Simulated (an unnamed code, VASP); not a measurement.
**Two plane-wave programs on Fe3Ge**

The input POSCAR:

```
Fe3Ge
1.0
    4.0666920000      0.0000000000      0.0000000000
    2.0333460000      3.5218585814      0.0000000000
    2.0333460000      1.1739528605      3.3204401137
Fe Ge
3 1
Direct
    0.5000000000      0.5000000000      0.5000000000
    0.2500000000      0.2500000000      0.2500000000
    0.7500000000      0.7500000000      0.7500000000
    0.0000000000      0.0000000000      0.0000000000
```

INCAR.step1

```
PREC     = Accurate       # precision mode
ENCUT    = 660            # plane-wave cutoff, eV
ISMEAR   = -1             # smearing method
SIGMA    = 0.1            # smearing width, eV
LREAL    = False          # projectors in reciprocal space
LASPH    = True           # aspherical terms in the spheres
NELM     = 200            # most SCF steps
ISPIN    = 2              # spin polarisation
MAGMOM   = 4.5 4.5 4.5 0  # initial moments
LMAXMIX  = 4              # l up to which the mixer works
NBANDS   = 31             # bands
GGA      = PE             # functional
ALGO     = Normal         # electronic algorithm
EDIFF    = 1E-5           # SCF threshold, eV
LWAVE    = True           # write WAVECAR
LCHARG   = False          # write CHGCAR
GGA_COMPAT= False
```

Contents of INCAR.step2:

```
PREC     = Accurate       # precision mode
ENCUT    = 660            # plane-wave cutoff, eV
EDIFF    = 1E-6           # SCF threshold, eV
ISMEAR   = -1             # smearing method
SIGMA    = 0.1            # smearing width, eV
LREAL    = False          # projectors in reciprocal space
LASPH    = True           # aspherical terms in the spheres
NELM     = 200            # most SCF steps
ALGO     = Normal         # electronic algorithm
ISIF     = 2              # what is computed and relaxed
LWAVE    = False          # write WAVECAR
LCHARG   = False          # write CHGCAR
ISPIN    = 2              # spin polarisation
MAGMOM   = 4.5 4.5 4.5 0  # initial moments
LORBIT   = 11             # projections on sites
LMAXMIX  = 4              # l up to which the mixer works
METAGGA  = R2SCAN         # meta-GGA
LMIXTAU  = True         
NBANDS   = 31             # bands
ISTART   = 1            
GGA_COMPAT= False
```

Contents of KPOINTS:

```
regular mesh
0
Gamma
  6 6 6
```

Input for the unnamed code:

```yaml
crystal:
  lattice:
    - [4.066692, 0.0, 0.0]
    - [2.0333460000000003, 3.521858581366946, 0.0]
    - [2.0333460000000003, 1.1739528604556488, 3.3204401136861352]
  atoms:
    - { symbol: Fe, position: [0.49999999999999983, 0.5000000000000001, 0.5] }
    - { symbol: Fe, position: [0.24999999999999992, 0.25000000000000006, 0.25] }
    - { symbol: Fe, position: [0.75, 0.7500000000000001, 0.75] }
    - { symbol: Ge, position: [0.0, 0.0, 0.0] }
basis:
  ecutwfc: 650.0
  xc_grid: 3
kpoints:
  mp_grid:
    grid: [6, 6, 6]
hamiltonian:
  xc: r2scan
magnetization:
  spin_polarized: true
  per_species:
    Fe: 4.5
scf:
  occupations:
    method: fermi_dirac
    width: 0.1
output:
  eigenvalues: true
```

Alike in both runs: task single point; functional r2SCAN; k mesh 6 × 6 × 6; occupations fermi-dirac, width 0.1 eV; collinear spin.

|  | VASP | unnamed code |
| --- | --- | --- |
| version | VASP 6.6.1 | unnamed code |
| potentials or method | VASP PAW PBE potentials, release 64 (Fe, Ge_d), cutoff 660 eV | plane waves, PAW |
| valence electrons in the cell | 38 | 62 |

```csv
,VASP,unnamed code,unnamed code less VASP
gap on the k mesh at the Fermi level (eV),none,none,-
net moment per atom (μB),1.81,1.81,+0.004
size of the moment on the site where the two differ most (μB),2.67,2.72,+0.044
```

VASP's potentials were made for PBE, not for r2SCAN. Site moments also hang on the region over which each program counts them. A gap of «none» marks a metal or a gap that the smearing closes. VASP's potentials hold 38 valence electrons a cell and the unnamed code's 62, so a difference there can come from the potentials and not from the codes. The unnamed code's warnings: given moment on shells, stability check not made.
